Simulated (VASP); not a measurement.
A run of VASP 6.6.1 is set up as follows.

Contents of INCAR:

```
PREC = Accurate
ENCUT = 400
EDIFF = 1E-6
ISMEAR = 0
SIGMA = 0.02
LREAL = False
LASPH = True
NELM = 120
ALGO = Normal
ISIF = 2
LWAVE = False
LCHARG = False
LDIPOL = True
IDIPOL = 3
DIPOL = 0.5 0.5 0.500
GGA = PE
IVDW = 12
NBANDS = 16
GGA_COMPAT = False
NELMDL = -8
```

File KPOINTS:

```
regular mesh
0
Gamma
  9 9 1
```

Contents of POSCAR:

```
ZnSe
1.0
    3.8770000000      0.0000000000      0.0000000000
   -1.9385000000      3.3575804905      0.0000000000
    0.0000000000      0.0000000000     28.0000000000
Zn Se
1 1
Direct
    0.3333333333      0.6666666667      0.5051071429
    0.6666666667      0.3333333333      0.4948928571
```

Potentials or basis: VASP PAW PBE potentials, release 64 (Zn, Se).

Command:

```console
$ cat potpaw_PBE.64/Zn/POTCAR potpaw_PBE.64/Se/POTCAR > POTCAR
$ mpirun -np 1 vasp_std > vasp.out
```

Problem. Estimate the band gap on the k mesh.

Solution. 2.38 eV.

Problem. Estimate the dispersion energy per atom.

Solution. -0.152 eV.

Problem. Estimate the largest force.

Solution. 0.277 eV/Å.

Forces in eV/Å, atoms in the order of the input:
```
Zn   0.000  0.000  0.277
Se   0.000  0.000 -0.277
```

Time and hardware: the PBE+D3(BJ) single point behind this (2 atoms in its input) took 3.7 min of wall time on one MPI rank of Intel Xeon 8481C. The host was shared with other jobs, which can slow a run.
